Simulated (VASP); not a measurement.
## SnSe2: single point with LDA

SnSe2:

```xyz
3
Lattice="3.8110 0.0000 0.0000 -1.9055 2.9291 0.0000 0.0000 0.0000 6.1370" Properties=species:S:1:pos:R:3 pbc="T T T"
Sn    0.0000    0.0000    0.0000
Se    0.0000    1.9527    1.5342
Se    1.9055    0.9764    4.6027
```

This cell differs from its parent crystal: strain -0.1125 x Voigt [0, 1, 0, 0, 0, 0].

```yaml
Program: VASP 6.6.1
Task: single point
Functional: LDA
Potentials_or_basis: VASP PAW LDA potentials, release 64 (Sn_d, Se)
Cutoff: 520 eV
k_mesh: 9 × 9 × 6
Occupations: gaussian, width 0.05 eV
Spin: no spin polarisation
```

* Pressure: 13.1 GPa
* Largest force: 1.581 eV/Å
* Band gap on the k mesh: zero (bands 13 and 14 overlap by 0.07 eV)

Forces on the atoms (eV/Å):
```
Sn   0.000  0.000  0.000
Se   0.000  0.491  1.502
Se   0.000 -0.491 -1.502
```

Stress tensor (GPa, compression positive):
```
 8.38  0.00  0.00
 0.00 20.47  3.50
 0.00  3.50 10.58
```

Levels at points of the mesh, in eV from the Fermi level:
```
           k point  band 9  band 10  band 11  band 12  band 13  band 14  band 15  band 16  band 17  band 18
(0.00, 0.00, 0.00)   -1.06    -1.02    -0.70    -0.26    -0.21     1.57     2.68     4.08     5.99     7.52
(0.00, 0.00, 0.50)   -3.22    -1.11    -0.57    -0.54    -0.02     2.67     3.08     3.84     5.76     7.60
```

Wall time 87 s on 1 thread of Intel(R) Xeon(R) Platinum 8488C (Sapphire Rapids), with other jobs on the host, peak memory 0.29 GiB.

Caveat: the cell differs from its parent crystal (strain -0.1125 x Voigt [0, 1, 0, 0, 0, 0]); the stress differs along the axes, from 8 to 20 GPa; semilocal functionals underestimate gaps, and a narrow one can read as zero; spin-orbit coupling is left out, which moves the levels of the heavy elements; forces of over 1 eV/Å act on the atoms, so gaps and moduli don't describe the material at rest.
